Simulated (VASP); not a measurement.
# ZnSe (Imm2) in VASP: notebook, part 2 of 2

VASP 6.6.1. Earlier steps stand in the parts before.

## (3) Single point, PBEsol (strained cell)

The input, INCAR:

```
ALGO = Normal ; EDIFF = 1E-6
ENCUT = 500 ; GGA = PS
GGA_COMPAT = False ; ISIF = 2
ISMEAR = 0 ; LASPH = True
LCHARG = True ; LELF = True
LREAL = False ; LVHAR = True
LWAVE = False ; NBANDS = 16
NELM = 120 ; PREC = Accurate
SIGMA = 0.02
```

The input, KPOINTS:

```
k-points
0
Gamma
  8 8 8
```

The input, POSCAR:

```
ZnSe
1.0
   -0.0238500586      2.8210191287      2.8448691873
    2.8210191287     -0.0238500586      2.8448691873
    2.7971690701      2.7971690701      0.0000000000
Zn Se
1 1
Direct
   -0.0014285144     -0.0014285144      0.0014285144
    0.2514285144      0.2514285144      0.2485714856
```

Potentials or basis: VASP PAW PBE potentials, release 64 (Zn, Se).

Run with:

```sh
cat potpaw_PBE.64/Zn/POTCAR potpaw_PBE.64/Se/POTCAR > POTCAR
mpirun -np 1 vasp_std > vasp.out
```

OUTCAR:

```text
EDIFF = 1E-6
   ENCUT = 500
   GGA = PS
   ISIF = 2
   ISMEAR = 0
   LASPH = True
   LREAL = False
   NELM = 120
   PREC = Accurate

 ion  position               nearest neighbor table
   1  0.999  0.999  0.001-   2 2.45   2 2.45   2 2.45   2 2.45
   2  0.251  0.251  0.249-   1 2.45   1 2.45   1 2.45   1 2.45

  LATTYP: Found a body centered orthorhombic cell.
 ALAT       =     3.9557944352
 B/A-ratio  =     1.0170529975
 C/A-ratio  =     1.4383301427

  Lattice vectors:

 A1 = (   0.0238500586,  -2.8210191287,  -2.8448691873)
 A2 = (  -0.0238500586,   2.8210191287,  -2.8448691873)
 A3 = (   2.8210191287,  -0.0238500586,   2.8448691873)

Analysis of symmetry for initial positions (statically):
=====================================================================
 Subroutine PRICEL returns:
 Original cell was already a primitive cell.

 Routine SETGRP: Setting up the symmetry group for a
 body centered orthorhombic supercell.

 Subroutine GETGRP returns: Found  4 space group operations
 (whereof  4 operations were pure point group operations)
 out of a pool of  8 trial point group operations.

[... 157 lines left out ...]
  ext. energy  EPLUGINS =         0.00000000
  ---------------------------------------------------
  free energy    TOTEN  =        -6.77067645 eV

  energy without entropy =       -6.77067645  energy(sigma->0) =       -6.77067645

 E-fermi :   1.7476     XC(G=0):  -9.5503

 val. band max:        1.5943587378   @ k =   0.0000   0.0000   0.0000
 cond. band min:       2.7208242619   @ k =   0.0000   0.0000   0.0000
 fundamental gap:      1.1264655241
 Fermi energy:         1.7476363573

 k-point     1 :       0.0000    0.0000    0.0000
  band No.  band energies     occupation
      1     -11.7863      2.00000
      2      -5.0449      2.00000
      3      -5.0448      2.00000
      4      -5.0366      2.00000
      5      -4.6671      2.00000
      6      -4.6651      2.00000
[... 433 lines left out ...]
      3      -4.9762      2.00000
      4      -4.9710      2.00000
      5      -4.6827      2.00000
      6      -4.6529      2.00000
[... 8 lines left out ...]
     15      13.0099      0.00000
     16      13.5566      0.00000

 [... further k-points ...]
[... 5 lines left out ...]
  --------------------------------------------------------------------------------------
  -------------------------------------------------------------------------------------
  Total       -0.1316057     -0.1316057     -0.2207821      0.1894297      0.0000000      0.0000000
  in kB       -4.6570626     -4.6570626     -7.8127012      6.7032501      0.0000000      0.0000000
  external PRESSURE =      -5.7089422 kB  Pullay stress =       0.0000000 kB

 VOLUME and BASIS-vectors are now :
 -----------------------------------------------------------------------------
  energy-cutoff  :      500.00
  volume of cell :       45.28
      direct lattice vectors                 reciprocal lattice vectors
    -0.023850059  2.821019129  2.844869187    -0.175755006  0.175755006  0.175755006
     2.821019129 -0.023850059  2.844869187     0.175755006 -0.175755006  0.175755006
     2.797169070  2.797169070  0.000000000     0.178752155  0.178752155 -0.175755006

 POSITION                                       TOTAL-FORCE (eV/Angst)
 -----------------------------------------------------------------------------------
      2.79717      2.79717      5.68161        -0.000000     -0.000000     -0.000735
      1.39858      1.39858      1.43056         0.000000      0.000000      0.000735
 -----------------------------------------------------------------------------------
    total drift:                               -0.000002     -0.000002      0.000324

  FREE ENERGIE OF THE ION-ELECTRON SYSTEM (eV)
  ---------------------------------------------------
  free  energy   TOTEN  =        -6.7706764540 eV

  energy  without entropy=       -6.7706764540  energy(sigma->0) =       -6.77067645
```

stdout:

```text
POSCAR found type information on POSCAR ZnSe
 POSCAR found :  2 types and       2 ions
 scaLAPACK will be used
 -----------------------------------------------------------------------------
|                                                                             |
|                                                                             |
|     You enforced a specific xc type in the INCAR file but a different       |
|     I HOPE YOU KNOW WHAT YOU ARE DOING!                                     |
|                                                                             |
 -----------------------------------------------------------------------------

 LDA part: xc-table for (Slater+PW92), standard interpolation
 POSCAR, INCAR and KPOINTS ok, starting setup
 FFT: planning ... GRIDC
 FFT: planning ... GRID_SOFT
 FFT: planning ... GRID
 WAVECAR not read
 entering main loop
```

Run time: 88 s. Hardware: 1 thread of Intel Xeon 8259CL, shared host; peak memory 0.21 GiB.

What came out:

```
Free energy            : -6.7707 eV
Pressure               : -0.6 GPa
Band gap on the k mesh : 1.13 eV
```

Caveat: the cell differs from its parent crystal (strained cell); the PAW data sets were made with another functional, which shifts forces and pressure a little.

## (4) Single point, PBEsol (strained cell)

The input, INCAR:

```
SYSTEM = ZnSe
ALGO = Normal ; EDIFF = 1E-6
ENCUT = 500 ; GGA = PS
GGA_COMPAT = .False. ; ISIF = 2
ISMEAR = 0 ; LASPH = .True.
LCHARG = .True. ; LELF = .True.
LREAL = .False. ; LVHAR = .True.
LWAVE = .False. ; NBANDS = 16
NELM = 120 ; PREC = Accurate
SIGMA = 0.02
```

The input, KPOINTS:

```
k-points
0
Gamma
  8 8 8
  0 0 0
```

The input, POSCAR:

```
ZnSe
1.0
   -0.0243701221      2.8204990652      2.8448691873
    2.8204990652     -0.0243701221      2.8448691873
    2.7961289432      2.7961289432      0.0000000000
Zn Se
1 1
Direct
   -0.0014439815     -0.0014439815      0.0014439815
    0.2514439815      0.2514439815      0.2485560185
```

Run with:

```sh
cat potpaw_PBE.64/Zn/POTCAR potpaw_PBE.64/Se/POTCAR > POTCAR
mpirun -np 1 vasp_std > vasp.out
```

Run time: 90 s. Hardware: 1 thread of Intel Xeon 8259CL, shared host; peak memory 0.21 GiB.

Results (log left out):

```yaml
Free_energy: -6.7707 eV
Pressure: -0.5 GPa
Band_gap_on_the_k_mesh: 1.13 eV
```

Stress tensor (GPa, compression positive):
```
-0.44  0.69  0.00
 0.69 -0.44  0.00
 0.00  0.00 -0.76
```

Levels at points of the mesh, in eV from the valence-band top:
```tsv
k point	band 7	band 8	band 9	band 10	band 11	band 12
(0.00, 0.00, 0.00)	-0.10	-0.09	0.00	1.13	5.56	5.67
(0.50, 0.00, 0.00)	-5.40	-0.97	-0.86	2.45	6.24	6.35
(0.50, 0.50, 0.00)	-4.91	-2.35	-2.17	2.76	3.39	10.53
(0.00, 0.00, 0.50)	-5.36	-0.98	-0.98	2.33	6.18	6.21
(0.50, 0.00, 0.50)	-4.86	-2.31	-2.30	2.75	3.28	10.56
```

Caveat: the cell differs from its parent crystal (strained cell); the PAW data sets were made with another functional, which shifts forces and pressure a little.

## (5) Single point, PBEsol

The input, INCAR:

```
SYSTEM = ZnSe
PREC = Accurate ; ENCUT = 500
EDIFF = 1E-6 ; ISMEAR = 0
SIGMA = 0.01 ; LREAL = .FALSE.
LASPH = .TRUE. ; NELM = 120
ALGO = Normal ; ISIF = 2
LWAVE = .FALSE. ; LCHARG = .FALSE.
GGA = PS ; NBANDS = 16
GGA_COMPAT = .FALSE.
```

The input, KPOINTS:

```
Automatic mesh
0
G
  8 8 8
  0 0 0
```

POSCAR is that of step 4.

Run with:

```sh
cat potpaw_PBE.64/Zn/POTCAR potpaw_PBE.64/Se/POTCAR > POTCAR
mpirun -np 1 vasp_std > vasp.out
```

Wall time 76 s (1 thread of Intel Xeon 8259CL, shared host); peak memory 0.21 GiB.

The run converged. Its results:

| Property | Result |
| --- | --- |
| Free energy | -6.7707 eV |
| Pressure | -0.5 GPa |
| Band gap on the k mesh | 1.13 eV |

Stress tensor (GPa, compression positive):
```
-0.44  0.69  0.00
 0.69 -0.44  0.00
 0.00  0.00 -0.76
```

Levels at points of the mesh, in eV from the valence-band top:
```csv
k point,band 5,band 6,band 7,band 8,band 9,band 10,band 11,band 12,band 13,band 14
"(0.00, 0.00, 0.00)",-6.26,-6.26,-0.10,-0.09,0.00,1.13,5.56,5.67,5.77,9.70
"(0.50, 0.00, 0.00)",-6.24,-6.11,-5.40,-0.97,-0.86,2.45,6.24,6.35,8.36,10.76
"(0.50, 0.50, 0.00)",-6.21,-6.09,-4.91,-2.35,-2.17,2.76,3.39,10.53,11.14,11.16
"(0.00, 0.00, 0.50)",-6.24,-6.10,-5.36,-0.98,-0.98,2.33,6.18,6.21,8.35,10.79
"(0.50, 0.00, 0.50)",-6.21,-6.08,-4.86,-2.31,-2.30,2.75,3.28,10.56,11.09,11.23
```

Caveat: the PAW data sets were made with another functional, which shifts forces and pressure a little.

## (6) Relaxation of the atoms, PBEsol (strained cell)

The input, INCAR:

```
  PREC = Accurate
  ENCUT = 450
  EDIFF = 1E-7
  ISMEAR = 0
  SIGMA = 0.02
  LREAL = False
  LASPH = True
  NELM = 120
  ALGO = Normal
  ISIF = 2
  LWAVE = False
  LCHARG = False
  GGA = PS
  IBRION = 2
  NSW = 60
  EDIFFG = -0.002
  GGA_COMPAT = False
  NELMIN = 4
```

The input, KPOINTS:

```
Automatic mesh
0
Gamma
  8 8 8
```

The input, POSCAR:

```
ZnSe
1.0
   -0.0238500586      2.8210191287      2.8448691873
    2.8210191287     -0.0238500586      2.8448691873
    2.7971690701      2.7971690701      0.0000000000
Zn Se
1 1
Direct
   -0.0013414996     -0.0013414996      0.0013414996
    0.2513414996      0.2513414996      0.2486585004
```

Potentials or basis: VASP PAW PBE potentials, release 64 (Zn, Se).

Run with:

```sh
cat potpaw_PBE.64/Zn/POTCAR potpaw_PBE.64/Se/POTCAR > POTCAR
mpirun -np 1 vasp_std > vasp.out
```

Wall time 72 s (1 thread of Intel Xeon 8259CL, shared host); peak memory 0.19 GiB.

The run converged. Its results:

```yaml
Free_energy: -6.7700 eV
Energy_gained_by_relaxing: 0.0 meV/atom
Ionic_steps: 3
Pressure_after_relaxing: -0.7 GPa
Band_gap_on_the_k_mesh: 1.13 eV
```

Stress tensor (GPa, compression positive):
```
-0.55  0.67  0.00
 0.67 -0.55  0.00
 0.00  0.00 -0.87
```

Final structure:
```yaml
crystal:
  lattice:
    - [-0.02385, 2.82102, 2.84487]
    - [2.82102, -0.02385, 2.84487]
    - [2.79717, 2.79717, 0.00000]
  atoms:
    - { symbol: Zn, position: [0.99856, 0.99856, 0.00144] }
    - { symbol: Se, position: [0.25144, 0.25144, 0.24856] }
```

Levels at points of the mesh, in eV from the valence-band top:
```csv
k point,band 7,band 8,band 9,band 10,band 11,band 12
"(0.00, 0.00, 0.00)",-0.10,-0.09,0.00,1.13,5.57,5.68
"(0.50, 0.00, 0.00)",-5.40,-0.97,-0.86,2.45,6.24,6.34
"(0.50, 0.50, 0.00)",-4.91,-2.35,-2.17,2.76,3.39,10.53
"(0.00, 0.00, 0.50)",-5.36,-0.98,-0.97,2.33,6.18,6.21
"(0.50, 0.00, 0.50)",-4.86,-2.31,-2.30,2.75,3.28,10.56
```

Caveat: the cell differs from its parent crystal (strained cell); the PAW data sets were made with another functional, which shifts forces and pressure a little.

## (7) The runs side by side

```csv
task,cell,cutoff (eV),smearing,gap on the mesh (eV),pressure (GPa)
single point,"a = 4.007, b = 4.007, c = 3.960 Å, angles 60.4, 60.4, 60.3°, 2 atoms, atomic positions A",500,gaussian 0.02 eV,1.13,-0.6
single point,"a = 4.006, b = 4.006, c = 3.956 Å, angles 60.4, 60.4, 60.3°, 2 atoms, atomic positions B",500,gaussian 0.02 eV,1.13,-0.6
single point,"a = 4.006, b = 4.006, c = 3.954 Å, angles 60.4, 60.4, 60.3°, 2 atoms, atomic positions B",500,gaussian 0.02 eV,1.13,-0.5
single point,"a = 4.006, b = 4.006, c = 3.954 Å, angles 60.4, 60.4, 60.3°, 2 atoms, atomic positions B",500,gaussian 0.01 eV,1.13,-0.5
relaxation of the atoms,"atoms relaxed from a = 4.006, b = 4.006, c = 3.956 Å, angles 60.4, 60.4, 60.3°, 2 atoms, atomic positions A",450,gaussian 0.02 eV,1.13,-0.7
```

Alike in all rows: level PBEsol; potentials or basis VASP PAW PBE potentials, release 64 (Zn, Se); no spin polarisation; k mesh 8 × 8 × 8.

Caveats: the PAW data sets were made with another functional, which shifts forces and pressure a little.

Total energies depend on the potentials used, so only differences within one code and one set of settings carry meaning.
